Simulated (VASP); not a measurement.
# Zr2PbO (P4/nmm) in VASP: notebook, part 2 of 3

VASP 6.6.1.

**3. Single point, PBE**

This run uses another cell than the first one, of 19.19 Å³/atom.

Contents of INCAR:

```
SYSTEM = Zr2PbO
  PREC = Accurate
  ENCUT = 520
  EDIFF = 1E-6
  ISMEAR = 0
  SIGMA = 0.1
  LREAL = .False.
  LASPH = .True.
  NELM = 60
  ALGO = Normal
  ISIF = 2
  LWAVE = .False.
  LCHARG = .True.
  GGA = PE
  LELF = .True.
  LVHAR = .True.
  NBANDS = 54
```

Contents of KPOINTS:

```
regular mesh
0
Gamma
  4 4 2
  0 0 0
```

Contents of POSCAR:

```
Zr2PbO
1.0
    4.2900935301      0.0000000000      0.0000000000
    0.0000000000      4.2900935301      0.0000000000
    0.0000000000      0.0000000000      8.3403621698
Zr Pb O
4 2 2
Direct
    0.0000000000      0.0000000000      0.0000000000
    0.5000000000      0.5000000000      0.0000000000
    0.0000000000      0.5000000000      0.6610455459
    0.5000000000      0.0000000000      0.3389544541
    0.0000000000      0.5000000000      0.3043036185
    0.5000000000      0.0000000000      0.6956963815
    0.0000000000      0.5000000000      0.9314240532
    0.5000000000      0.0000000000      0.0685759468
```

Potentials or basis: VASP PAW PBE potentials, release 64 (Zr_sv, Pb_d, O).

The run is started by

```
$ cat potpaw_PBE.64/Zr_sv/POTCAR potpaw_PBE.64/Pb_d/POTCAR potpaw_PBE.64/O/POTCAR > POTCAR
$ mpirun -np 1 vasp_std > vasp.out
```

OUTCAR:

```text
SYSTEM = Zr2PbO
   PREC = Accurate
   ENCUT = 520
   EDIFF = 1E-6
   ISMEAR = 0
   LREAL = .False.
   LASPH = .True.
   NELM = 60
   ISIF = 2
   GGA = PE

 ion  position               nearest neighbor table
   1  0.000  0.000  0.000-   7 2.22   8 2.22   7 2.22   8 2.22   2 3.03   2 3.03   2 3.03   2 3.03
                             5 3.32   6 3.32   5 3.32   6 3.32   4 3.55   4 3.55   3 3.55   3 3.55
   2  0.500  0.500  0.000-   7 2.22   8 2.22   8 2.22   7 2.22   1 3.03   1 3.03   1 3.03   1 3.03
                             5 3.32   5 3.32   6 3.32   6 3.32   3 3.55   4 3.55   3 3.55   4 3.55
   3  0.000  0.500  0.661-   7 2.26   5 2.98   6 3.05   6 3.05   6 3.05   6 3.05   2 3.55   2 3.55
                             1 3.55   1 3.55
   4  0.500  0.000  0.339-   8 2.26   6 2.98   5 3.05   5 3.05   5 3.05   5 3.05   2 3.55   1 3.55
                             1 3.55   2 3.55
   5  0.000  0.500  0.304-   3 2.98   4 3.05   4 3.05   4 3.05   4 3.05   1 3.32   2 3.32   2 3.32
                             1 3.32
   6  0.500  0.000  0.696-   4 2.98   3 3.05   3 3.05   3 3.05   3 3.05   1 3.32   1 3.32   2 3.32
                             2 3.32
   7  0.000  0.500  0.931-   1 2.22   2 2.22   1 2.22   2 2.22   3 2.26
   8  0.500  0.000  0.069-   1 2.22   2 2.22   2 2.22   1 2.22   4 2.26

  LATTYP: Found a simple tetragonal cell.
 ALAT       =     4.2900935301
 C/A-ratio  =     1.9440979809

  Lattice vectors:

 A1 = (   4.2900935301,   0.0000000000,   0.0000000000)
 A2 = (   0.0000000000,   4.2900935301,   0.0000000000)
 A3 = (   0.0000000000,   0.0000000000,   8.3403621698)

Analysis of symmetry for initial positions (statically):
=====================================================================
 Subroutine PRICEL returns:
 Original cell was already a primitive cell.

 Routine SETGRP: Setting up the symmetry group for a
 simple tetragonal supercell.

 Subroutine GETGRP returns: Found 16 space group operations
 (whereof  8 operations were pure point group operations)
 out of a pool of 16 trial point group operations.

[... 140 lines left out ...]
   GGA     = PE    functional components
   LHFCALC =     F    Hartree Fock is set to
   AEXX    =    0.0000 exact exchange contribution
   IVDW    =     0    specifies the selected vdW correction
   LEPSILON=     F    determine dielectric tensor
   LRPA    =     F    only Hartree local field effects (RPA)
 non-spin polarized calculation
 Gauss-broadening in eV      SIGMA  =   0.10
  energy-cutoff  :      520.00
  volume of cell :      153.50
 maximum number of plane-waves:      4160
 NGX is ok and might be reduce to    32
   NGX = 15   NGY = 15   NGZ = 31

 number of electron      87.9999997 magnetization

 Free energy of the ion-electron system (eV)
  ---------------------------------------------------
  ext. energy  EPLUGINS =         0.00000000
  ---------------------------------------------------
  free energy    TOTEN  =       -61.23593527 eV

  energy without entropy =      -61.21593152  energy(sigma->0) =      -61.22593340

 E-fermi :   9.7713     XC(G=0): -11.2323

 val. band max:        9.7154426429   @ k =   0.0000   0.0000   0.5000
 cond. band min:       9.7883084929   @ k =   0.0000   0.0000   0.5000
 fundamental gap:      0.0728658500
 Fermi energy:         9.7713394625

 k-point     1 :       0.0000    0.0000    0.0000
  band No.  band energies     occupation
      1     -40.3040      2.00000
      2     -40.2151      2.00000
      3     -40.2141      2.00000
      4     -40.1035      2.00000
      5     -18.7685      2.00000
      6     -18.7685      2.00000
[... 673 lines left out ...]
     53      12.0682      0.00000
     54      12.0683      0.00000

------------------------ aborting loop because EDIFF is reached ----------------------------------------

  FORCE on cell =-STRESS in cart. coord.  units (eV):
  Direction    XX          YY          ZZ          XY          YZ          ZX
  --------------------------------------------------------------------------------------
  -------------------------------------------------------------------------------------
  Total        0.3491898      0.3491898      0.3064618      0.0000000      0.0000000      0.0000000
  in kB        3.6446325      3.6446325      3.1986632      0.0000000      0.0000000      0.0000000
  external PRESSURE =       3.4959760 kB  Pullay stress =       0.0000000 kB

 VOLUME and BASIS-vectors are now :
 -----------------------------------------------------------------------------
  energy-cutoff  :      520.00
  volume of cell :      153.50
      direct lattice vectors                 reciprocal lattice vectors
     4.290093530  0.000000000  0.000000000     0.233095151  0.000000000  0.000000000
     0.000000000  4.290093530  0.000000000     0.000000000  0.233095151  0.000000000
     0.000000000  0.000000000  8.340362170     0.000000000  0.000000000  0.119898870

 POSITION                                       TOTAL-FORCE (eV/Angst)
 -----------------------------------------------------------------------------------
      0.00000      0.00000      0.00000         0.000000     -0.000000      0.000000
      2.14505      2.14505      0.00000         0.000000      0.000000      0.000000
      0.00000      2.14505      5.51336         0.000000     -0.000000     -0.015393
      2.14505      0.00000      2.82700         0.000000     -0.000000      0.015393
      0.00000      2.14505      2.53800         0.000000     -0.000000      0.006689
      2.14505      0.00000      5.80236        -0.000000     -0.000000     -0.006689
      0.00000      2.14505      7.76841         0.000000     -0.000000     -0.026308
      2.14505      0.00000      0.57195        -0.000000     -0.000000      0.026308
 -----------------------------------------------------------------------------------
    total drift:                                0.000000     -0.000000     -0.000000

  FREE ENERGIE OF THE ION-ELECTRON SYSTEM (eV)
  ---------------------------------------------------
  free  energy   TOTEN  =       -61.2359352681 eV

  energy  without entropy=      -61.2159315239  energy(sigma->0) =      -61.22593340
```

OSZICAR:

```text
N       E                     dE             d eps       ncg     rms          rms(c)
DAV:   1     0.128065493613E+04    0.12807E+04   -0.43334E+04  1296   0.185E+03
DAV:   2     0.106872611115E+03   -0.11738E+04   -0.11331E+04  1398   0.552E+02
DAV:   3    -0.547201748849E+02   -0.16159E+03   -0.15788E+03  1780   0.220E+02
DAV:   4    -0.674824049927E+02   -0.12762E+02   -0.12569E+02  2136   0.550E+01
DAV:   5    -0.683701209578E+02   -0.88772E+00   -0.88414E+00  2216   0.102E+01    0.292E+01
DAV:   6    -0.612326462532E+02    0.71375E+01   -0.35235E+01  1626   0.250E+01    0.120E+01
DAV:   7    -0.612500225672E+02   -0.17376E-01   -0.53531E+00  1866   0.103E+01    0.635E+00
DAV:   8    -0.612987498123E+02   -0.48727E-01   -0.12407E+00  1896   0.461E+00    0.189E+00
DAV:   9    -0.612370118569E+02    0.61738E-01   -0.38241E-01  1774   0.249E+00    0.793E-01
DAV:  10    -0.612386790104E+02   -0.16672E-02   -0.90722E-02  1794   0.114E+00    0.535E-01
DAV:  11    -0.612359054162E+02    0.27736E-02   -0.15641E-02  1778   0.523E-01    0.181E-01
DAV:  12    -0.612359338814E+02   -0.28465E-04   -0.46427E-03  1722   0.297E-01    0.457E-02
DAV:  13    -0.612359429810E+02   -0.90996E-05   -0.40425E-04  2044   0.913E-02    0.199E-02
DAV:  14    -0.612359371672E+02    0.58138E-05   -0.25937E-05  1874   0.265E-02    0.110E-02
DAV:  15    -0.612359349871E+02    0.21801E-05   -0.66349E-06  1462   0.131E-02    0.172E-03
DAV:  16    -0.612359352681E+02   -0.28102E-06   -0.53244E-07   978   0.455E-03
   1 F= -.61235935E+02 E0= -.61225933E+02  d E =-.200037E-01
```

stdout:

```text
POSCAR found type information on POSCAR ZrPbO
 POSCAR found :  3 types and       8 ions
 scaLAPACK will be used
 LDA part: xc-table for (Slater+PW92), standard interpolation
 POSCAR, INCAR and KPOINTS ok, starting setup
 FFT: planning ... GRIDC
 FFT: planning ... GRID_SOFT
 FFT: planning ... GRID
 WAVECAR not read
 entering main loop
```

Wall time 60 s (1 thread of Intel Xeon 6975P-C (Granite Rapids), shared host); peak memory 0.29 GiB.

Results:

| Property | Result |
| --- | --- |
| Free energy | -61.2359 eV |
| Pressure | 0.3 GPa |
| Largest force | 0.026 eV/Å |
| Band gap on the k mesh | zero (bands 44 and 45 overlap by 0.14 eV) |

Forces in eV/Å, atoms in the order of the input:
```
Zr   0.000  0.000  0.000
Zr   0.000  0.000  0.000
Zr   0.000  0.000 -0.015
Zr   0.000  0.000  0.015
Pb   0.000  0.000  0.007
Pb   0.000  0.000 -0.007
O    0.000  0.000 -0.026
O    0.000  0.000  0.026
```

Caveat: the k points lie up to 0.38 Å⁻¹ apart; spin-orbit coupling is left out, which moves the levels of the heavy elements.

**4. Relaxation of cell and atoms, PBE**

Contents of INCAR:

```
SYSTEM = Zr2PbO
ALGO     = Normal         ! electronic algorithm
EDIFF    = 1E-6           ! SCF threshold, eV
EDIFFG   = -0.04          ! ionic threshold
ENCUT    = 600            ! plane-wave cutoff, eV
GGA      = PE             ! functional
IBRION   = 2              ! ionic algorithm
ISIF     = 3              ! what is computed and relaxed
ISMEAR   = 0              ! smearing method
LASPH    = .True.         ! aspherical terms in the spheres
LCHARG   = .False.        ! write CHGCAR
LREAL    = .False.        ! projectors in reciprocal space
LWAVE    = .False.        ! write WAVECAR
NELM     = 60             ! most SCF steps
NSW      = 90             ! ionic steps
PREC     = Accurate       ! precision mode
SIGMA    = 0.1            ! smearing width, eV
```

Contents of KPOINTS:

```
k-points
0
Gamma
  4 4 2
  0 0 0
```

Contents of POSCAR:

```
Zr2PbO
1.0
    4.2341427500      0.0000000000      0.0000000000
    0.0000000000      4.2341427500      0.0000000000
    0.0000000000      0.0000000000      8.4219983100
Zr Pb O
4 2 2
Direct
    0.0000000000      0.0000000000      0.0000000000
    0.5000000000      0.5000000000      0.0000000000
    0.0000000000      0.5000000000      0.6746896500
    0.5000000000      0.0000000000      0.3253103500
    0.0000000000      0.5000000000      0.3004739000
    0.5000000000      0.0000000000      0.6995261000
    0.0000000000      0.5000000000      0.9142350600
    0.5000000000      0.0000000000      0.0857649400
```

The run is started by

```
$ cat potpaw_PBE.64/Zr_sv/POTCAR potpaw_PBE.64/Pb_d/POTCAR potpaw_PBE.64/O/POTCAR > POTCAR
$ mpirun -np 1 vasp_std > vasp.out
```

Run time: 7.3 min. Hardware: 1 thread of Intel Xeon 6975P-C (Granite Rapids), shared host; peak memory 0.36 GiB.

The run converged. Its results:

- Free energy: -61.2389 eV
- Relaxed volume: 19.21 Å³/atom
- Relaxed cell: a = 4.292 Å, b = 4.292 Å, c = 8.345 Å, α = 90.00°, β = 90.00°, γ = 90.00°
- Space group after relaxing (to 0.1 Å): P4/nmm (No. 129)
- Energy gained by relaxing: 70.3 meV/atom
- Ionic steps: 7
- Pressure after relaxing: 0.1 GPa
- Largest force after relaxing: 0.010 eV/Å
- Band gap on the k mesh: zero (bands 44 and 45 overlap by 0.15 eV)

Forces on the atoms (eV/Å):
```
Zr   0.000  0.000  0.000
Zr   0.000  0.000  0.000
Zr   0.000  0.000  0.008
Zr   0.000  0.000 -0.008
Pb   0.000  0.000  0.004
Pb   0.000  0.000 -0.004
O    0.000  0.000  0.010
O    0.000  0.000 -0.010
```

Stress tensor (GPa, compression positive):
```
0.02 0.00 0.00
0.00 0.02 0.00
0.00 0.00 0.16
```

The path:
```csv
step,energy change (eV),largest force (eV/Å),pressure (GPa),volume (Å³)
1,0.0000,2.2333,5.49,150.99
2,-0.2472,0.2883,-7.41,165.56
3,-0.3920,0.7717,-3.18,159.44
4,-0.5523,0.2037,0.03,154.05
5,-0.5577,0.1183,0.85,152.90
6,-0.5605,0.0888,-0.42,154.24
7,-0.5625,0.0101,0.07,153.71
```

Final structure:
```yaml
crystal:
  lattice:
    - [4.29187, 0.00000, 0.00000]
    - [0.00000, 4.29187, 0.00000]
    - [0.00000, 0.00000, 8.34479]
  atoms:
    - { symbol: Zr, position: [0.00000, 0.00000, 0.00000] }
    - { symbol: Zr, position: [0.50000, 0.50000, 0.00000] }
    - { symbol: Zr, position: [0.00000, 0.50000, 0.66006] }
    - { symbol: Zr, position: [0.50000, 0.00000, 0.33994] }
    - { symbol: Pb, position: [0.00000, 0.50000, 0.30366] }
    - { symbol: Pb, position: [0.50000, 0.00000, 0.69634] }
    - { symbol: O, position: [0.00000, 0.50000, 0.93042] }
    - { symbol: O, position: [0.50000, 0.00000, 0.06958] }
```

Levels at points of the mesh, in eV from the Fermi level:
```
           k point  band 42  band 43  band 44  band 45  band 46  band 47
(0.00, 0.00, 0.00)    -0.49    -0.29    -0.29    -0.08     0.51     0.51
(0.50, 0.00, 0.00)    -2.34     0.07     0.07     0.55     0.55     0.95
(0.50, 0.50, 0.00)    -1.54    -1.41    -1.41     1.06     1.06     1.31
(0.00, 0.00, 0.50)    -0.85    -0.85    -0.07    -0.07     0.03     0.03
(0.50, 0.00, 0.50)    -2.29    -0.21    -0.21     0.64     0.64     1.07
(0.50, 0.50, 0.50)    -2.23    -0.97    -0.97     1.19     1.19     1.21
```

Caveat: the k points lie up to 0.38 Å⁻¹ apart in the final cell; spin-orbit coupling is left out, which moves the levels of the heavy elements.

[end of part 2 of 3]

The gap in the log of VASP goes by the Fermi energy; the results here count the filled bands.